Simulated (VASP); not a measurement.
# Ag (Fm-3m) in VASP: notebook, part 2 of 2

VASP 6.6.1. The steps go on from the part before.

### Step 3. Single point, PBE+D3(BJ)

This run uses another cell than the first one, of 16.90 Å³/atom.

INCAR reads:

```
  PREC = Accurate
  ENCUT = 500
  EDIFF = 1E-6
  ISMEAR = 0
  SIGMA = 0.1
  LREAL = False
  LASPH = True
  NELM = 120
  ALGO = Normal
  ISIF = 2
  LWAVE = False
  LCHARG = False
  GGA = PE
  IVDW = 12
  NBANDS = 12
  GGA_COMPAT = False
```

KPOINTS reads:

```
regular mesh
0
Gamma
  18 18 18
```

POSCAR reads:

```
Ag
1.0
    0.0000000000      2.0366434287      2.0366434287
    2.0366434287      0.0000000000      2.0366434287
    2.0366434287      2.0366434287      0.0000000000
Ag
1
Direct
    0.0000000000      0.0000000000      0.0000000000
```

Potentials or basis: VASP PAW PBE potentials, release 64 (Ag).

Started as:

```console
$ cat potpaw_PBE.64/Ag/POTCAR > POTCAR
$ mpirun -np 1 vasp_std > vasp.out
```

OUTCAR:

```text
PREC = Accurate
   ENCUT = 500
   EDIFF = 1E-6
   ISMEAR = 0
   LREAL = False
   LASPH = True
   NELM = 120
   ISIF = 2
   GGA = PE
   IVDW = 12
 IVDW          = 12

 ion  position               nearest neighbor table
   1  0.000  0.000  0.000-

  LATTYP: Found a face centered cubic cell.
 ALAT       =     4.0732868574

  Lattice vectors:

 A1 = (   0.0000000000,   2.0366434287,   2.0366434287)
 A2 = (   2.0366434287,   0.0000000000,   2.0366434287)
 A3 = (   2.0366434287,   2.0366434287,   0.0000000000)

Analysis of symmetry for initial positions (statically):
=====================================================================
 Subroutine PRICEL returns:
 Original cell was already a primitive cell.

 Routine SETGRP: Setting up the symmetry group for a
 face centered cubic supercell.

 Subroutine GETGRP returns: Found 48 space group operations
 (whereof 48 operations were pure point group operations)
 out of a pool of 48 trial point group operations.

The static configuration has the point symmetry O_h .

Analysis of symmetry for dynamics (positions and initial velocities):
=====================================================================
 Subroutine PRICEL returns:
 Original cell was already a primitive cell.

 Routine SETGRP: Setting up the symmetry group for a
 face centered cubic supercell.

 Subroutine GETGRP returns: Found 48 space group operations
 (whereof 48 operations were pure point group operations)
 out of a pool of 48 trial point group operations.

The dynamic configuration has the point symmetry O_h .

 Subroutine INISYM returns: Found 48 space group operations
 (whereof 48 operations are pure point group operations),
 and found     1 'primitive' translations

----------------------------------------------------------------------------------------

                                     Primitive cell

  volume of cell :      16.8957

  direct lattice vectors                    reciprocal lattice vectors
     0.000000000  2.036643429  2.036643429    -0.245501983  0.245501983  0.245501983
[... 113 lines left out ...]
   LEPSILON=     F    determine dielectric tensor
   LRPA    =     F    only Hartree local field effects (RPA)
 non-spin polarized calculation
 Gauss-broadening in eV      SIGMA  =   0.10
  energy-cutoff  :      500.00
  volume of cell :       16.90
 maximum number of plane-waves:       444
 NGX is ok and might be reduce to    24
   NGX = 11   NGY = 11   NGZ = 11

 number of electron      10.9999999 magnetization

 Free energy of the ion-electron system (eV)
  ---------------------------------------------------
  ext. energy  EPLUGINS =         0.00000000
  ---------------------------------------------------
  free energy    TOTEN  =        -2.70518378 eV

  energy without entropy =       -2.70420958  energy(sigma->0) =       -2.70469668

 E-fermi :   8.5291     XC(G=0): -12.2643

 val. band max:        8.4910736021   @ k =   0.5000   0.1667   0.0556
 cond. band min:       8.6684630935   @ k =   0.5000   0.3333   0.1111
 fundamental gap:      0.1773894914
 Fermi energy:         8.5291338260

 k-point     1 :       0.0000    0.0000    0.0000
  band No.  band energies     occupation
      1       0.7225      2.00000
      2       3.7186      2.00000
      3       3.7186      2.00000
      4       3.7186      2.00000
      5       4.7695      2.00000
      6       4.7695      2.00000
      7      24.6020      0.00000
      8      28.2345      0.00000
      9      28.2345      0.00000
     10      28.2345      0.00000
     11      33.0630      0.00000
     12      34.2657      0.00000
[... 331 lines left out ...]
 k-point    24 :      -0.2222    0.0556    0.0000
  band No.  band energies     occupation
      1       2.1445      2.00000
      2       3.7262      2.00000
      3       3.9666      2.00000
      4       3.9853      2.00000
      5       4.7204      2.00000
      6       5.0925      2.00000
      7      20.1950      0.00000
      8      24.8480      0.00000
      9      27.2914      0.00000
     10      29.8908      0.00000
     11      30.4133      0.00000
     12      31.4299      0.00000

 [... further k-points ...]

------------------------ aborting loop because EDIFF is reached ----------------------------------------

 Edisp (eV)   -0.59448

 E8    (eV) :    -0.2598

  FORCE on cell =-STRESS in cart. coord.  units (eV):
  Direction    XX          YY          ZZ          XY          YZ          ZX
  --------------------------------------------------------------------------------------
  -------------------------------------------------------------------------------------
  Total      -0.01533    -0.01533    -0.01533     0.00000     0.00000    -0.00000
  in kB      -1.45336    -1.45336    -1.45336     0.00000     0.00000    -0.00000
  external pressure =       -1.45 kB  Pullay stress =        0.00 kB

 VOLUME and BASIS-vectors are now :
 -----------------------------------------------------------------------------
  energy-cutoff  :      500.00
  volume of cell :       16.90
      direct lattice vectors                 reciprocal lattice vectors
     0.000000000  2.036643429  2.036643429    -0.245501983  0.245501983  0.245501983
     2.036643429  0.000000000  2.036643429     0.245501983 -0.245501983  0.245501983
     2.036643429  2.036643429  0.000000000     0.245501983  0.245501983 -0.245501983

 POSITION                                       TOTAL-FORCE (eV/Angst)
 -----------------------------------------------------------------------------------
      0.00000      0.00000      0.00000        -0.000000     -0.000000     -0.000000
 -----------------------------------------------------------------------------------
    total drift:                               -0.000000     -0.000000     -0.000000

  FREE ENERGIE OF THE ION-ELECTRON SYSTEM (eV)
  ---------------------------------------------------
  free  energy   TOTEN  =        -3.2996669551 eV

  energy  without entropy=       -3.2986927560  energy(sigma->0) =       -3.29917986
```

OSZICAR:

```text
N       E                     dE             d eps       ncg     rms          rms(c)
DAV:   1     0.511893248537E+02    0.51189E+02   -0.53083E+03  4760   0.798E+02
DAV:   2    -0.217552019521E+01   -0.53365E+02   -0.50475E+02  5484   0.192E+02
DAV:   3    -0.295983926895E+01   -0.78432E+00   -0.78380E+00  5468   0.246E+01
DAV:   4    -0.296226641912E+01   -0.24272E-02   -0.24270E-02  5448   0.141E+00
DAV:   5    -0.296228539247E+01   -0.18973E-04   -0.18974E-04  5540   0.112E-01    0.537E+00
DAV:   6    -0.271706600540E+01    0.24522E+00   -0.94383E-01  5060   0.874E+00    0.345E+00
DAV:   7    -0.270819453624E+01    0.88715E-02   -0.11433E-02  5472   0.100E+00    0.193E+00
DAV:   8    -0.270517294273E+01    0.30216E-02   -0.69405E-04  5268   0.191E-01    0.977E-02
DAV:   9    -0.270517892938E+01   -0.59866E-05   -0.92767E-06  5496   0.236E-02    0.267E-02
DAV:  10    -0.270518428849E+01   -0.53591E-05   -0.41852E-06  5344   0.190E-02    0.633E-03
DAV:  11    -0.270518378315E+01    0.50533E-06   -0.10058E-07  2908   0.271E-03
   1 F= -.32996670E+01 E0= -.32991799E+01  d E =-.974199E-03
```

Run time: 30 s. Hardware: 1 thread of AMD EPYC 7R13 (Zen 3), shared host; peak memory 0.14 GiB.

Results:

- Free energy: -3.2997 eV
- Pressure: -0.1 GPa
- Band gap on the k mesh: zero (an odd number of electrons rules out a gap without spin polarisation)
- Dispersion energy per atom: -0.594 eV

Levels at points of the mesh, in eV from the Fermi level:
```tsv
k point	band 2	band 3	band 4	band 5	band 6	band 7	band 8	band 9	band 10	band 11
(0.00, 0.00, 0.00)	-4.81	-4.81	-4.81	-3.76	-3.76	16.07	19.71	19.71	19.71	24.53
(0.50, 0.00, 0.00)	-4.83	-4.83	-2.95	-2.95	-0.40	3.68	15.31	18.00	18.00	23.02
(0.50, 0.50, 0.00)	-6.33	-2.98	-2.74	-2.74	1.63	6.84	10.74	10.74	17.32	17.40
```

The gap in the log of VASP goes by the Fermi energy; the results here count the filled bands.